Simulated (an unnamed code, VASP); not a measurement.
# Te2Mo in VASP and in the unnamed code

The input INCAR:

```
SYSTEM = Te2Mo
PREC = Accurate
ENCUT = 500
EDIFF = 1E-7
ISMEAR = 0
SIGMA = 0.01
LREAL = .FALSE.
LASPH = .TRUE.
NELM = 120
ALGO = Normal
ISIF = 3
LWAVE = .FALSE.
LCHARG = .FALSE.
IBRION = 2
NSW = 100
EDIFFG = -0.001
GGA_COMPAT = .FALSE.
NELMIN = 4
KPAR = 8
```

File KPOINTS:

```
Automatic mesh
0
G
  12 12 4
  0 0 0
```

File POSCAR:

```
Te2Mo
1.0
    3.5182000000      0.0000000000      0.0000000000
   -1.7591000000      3.0468505756      0.0000000000
    0.0000000000      0.0000000000     13.9736000000
Te Mo
4 2
Direct
    0.3333333333      0.6666666667      0.6210000000
    0.6666666667      0.3333333333      0.1210000000
    0.3333333333      0.6666666667      0.8790000000
    0.6666666667      0.3333333333      0.3790000000
    0.3333333333      0.6666666667      0.2500000000
    0.6666666667      0.3333333333      0.7500000000
```

Input for the unnamed code:

```yaml
crystal:
  lattice:
    - [3.5182, 0.0, 0.0]
    - [-1.7591, 3.0468505756, 0.0]
    - [0.0, 0.0, 13.9736]
  atoms:
    - { symbol: Te, position: [0.3333333333, 0.6666666667, 0.621] }
    - { symbol: Te, position: [0.6666666667, 0.3333333333, 0.121] }
    - { symbol: Te, position: [0.3333333333, 0.6666666667, 0.879] }
    - { symbol: Te, position: [0.6666666667, 0.3333333333, 0.379] }
    - { symbol: Mo, position: [0.3333333333, 0.6666666667, 0.25] }
    - { symbol: Mo, position: [0.6666666667, 0.3333333333, 0.75] }
scf:
  occupations: { method: fixed }
output:
  forces: true
  stress: true
  eigenvalues: true
  write_density: true
  write_potential: true
  elf: true
  volumetric_format: npy
kpoints:
  mp_grid: { grid: [12, 12, 4] }
hamiltonian:
  xc: lda
relax:
  f_tol: 0.001
  max_steps: 90
  cell: { stress_tol: 0.01 }
```

Alike in both runs: task relaxation of cell and atoms; functional LDA; k mesh 12 × 12 × 4; no spin polarisation.

|  | VASP | unnamed code |
| --- | --- | --- |
| version | VASP 6.6.1 | unnamed code |
| potentials or method | VASP PAW LDA potentials, release 64 (Te, Mo_sv) | scalar-relativistic, plane waves, PAW |
| plane-wave cutoff (eV) | 500 | 420 |
| occupations | gaussian, width 0.01 eV | fixed |
| valence electrons in the cell | 52 | 92 |

```csv
,VASP,unnamed code,unnamed code less VASP
"gap on the k mesh at the Fermi level, each at its own relaxed structure (eV)",0.68,0.70,+0.015
relaxed volume (Å³/atom),23.99,23.97,-0.018
relaxed length of the cell vector where the two differ most in proportion (Å),3.474,3.473,-0.0014
```

LDA's correlation is that of Perdew and Zunger in VASP and of Perdew and Wang (1992) in the unnamed code. VASP's potentials hold 52 valence electrons a cell and the unnamed code's 92, so a difference there can come from the potentials and not from the codes.

Spin-orbit coupling is off throughout.

How long it took:

|  | VASP | unnamed code |
| --- | --- | --- |
| wall time | not given | 31 s |
| run on | 8 cores (one MPI rank each) | 8 threads |
| processor | Intel Xeon Platinum 8259CL (Skylake/Cascade Lake) | Intel Xeon Platinum 8375C (Ice Lake) |
| launch command | `mpirun -np 8 vasp_std > vasp.out` | `dft run input.yaml --threads 8 --pin off --max-ram 12288MiB --backend cpu --events-out ev --progress --plain --runs-dir out` |

Each time is that of a single run on a shared host, so it is rough. The unnamed code's time covers its whole relaxation, of 7 steps. The unnamed code was a development build. These times show the scale of the cost.
